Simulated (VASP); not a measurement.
Here is a VASP 6.6.1 calculation.

INCAR

```
SYSTEM = BeZn14O16
  PREC = Accurate
  ENCUT = 520
  EDIFF = 1E-6
  ISMEAR = -1
  SIGMA = 0.01
  LREAL = Auto
  LASPH = .True.
  NELM = 120
  ALGO = Normal
  ISIF = 2
  LWAVE = .False.
  LCHARG = .False.
  GGA = PE
  NBANDS = 154
  NELECT = 268.0
  GGA_COMPAT = .False.
```

Contents of KPOINTS:

```
Automatic mesh
0
Gamma
  1 1 1
  0 0 0
```

File POSCAR:

```
BeZn14O16
1.0
    6.5598299800      0.0000000000      0.0000000000
   -3.2799149900      5.6809794100      0.0000000000
    0.0000000000      0.0000000000     10.5880969600
Be Zn O
1 14 16
Direct
    0.5935489995      0.2891436285      0.4208036644
    0.1614439814      0.3039972292     -0.0107842798
    0.3417159087      0.1543431047      0.7073448636
    0.1481012429      0.3168740582      0.4943155526
    0.3199906968      0.6353504809      0.2372346994
    0.1689794239      0.8217387642      0.0124907243
    0.3292358102      0.6527467770      0.7417475520
    0.1786847455      0.8319253880      0.4786855484
    0.8579500900      0.2685285212      0.2437914962
    0.6693999030      0.3148147302     -0.0497156384
    0.8307692458      0.1545222992      0.7305505446
    0.8497268223      0.7442413878      0.2443874485
    0.6512033388      0.8084143012     -0.0113470816
    0.8426064687      0.6678841316      0.7463189117
    0.6638695385      0.8526154824      0.4912507904
    0.3883504632      0.1956032437      0.5152765431
    0.1385493910      0.3210794950      0.1726887284
    0.3372503041      0.1490848565      0.9600715821
    0.1630732131      0.3229765270      0.6845062930
    0.3296056101      0.6437516731      0.4270848687
    0.1504874937      0.7942917364      0.1928639309
    0.3182643900      0.6455210863      0.9253501396
    0.1586269157      0.8071738461      0.6724648468
    0.8100900736      0.1984186033      0.4618014945
    0.6553805237      0.3632410630      0.2886771826
    0.8356592237      0.1340624468      0.9214673833
    0.6628025214      0.3275843593      0.7579699195
    0.8781938552      0.7705539281      0.4244649456
    0.6433753954      0.8203731546      0.1721956275
    0.8482694242      0.6681481706      0.9370673538
    0.6597956535      0.8130297026      0.6788998086
```

Potentials or basis: VASP PAW PBE potentials, release 64 (Be, Zn, O).

The run is started by

```bash
$ cat potpaw_PBE.64/Be/POTCAR potpaw_PBE.64/Zn/POTCAR potpaw_PBE.64/O/POTCAR > POTCAR
$ mpirun -np 1 vasp_gam > vasp.out
```

(1) Predict the largest force.

## Answers

(1) 2.069 eV/Å.

Caveat: the k points lie up to 1.11 Å⁻¹ apart; the cell carries a net charge on a neutralising background, which shifts energy and pressure.

Timing: the PBE single point behind this (31 atoms in its input) took 2.5 min (wall time) on one MPI rank of AMD EPYC 7R43 (Zen 3). The host was shared with other jobs, which can slow a run.
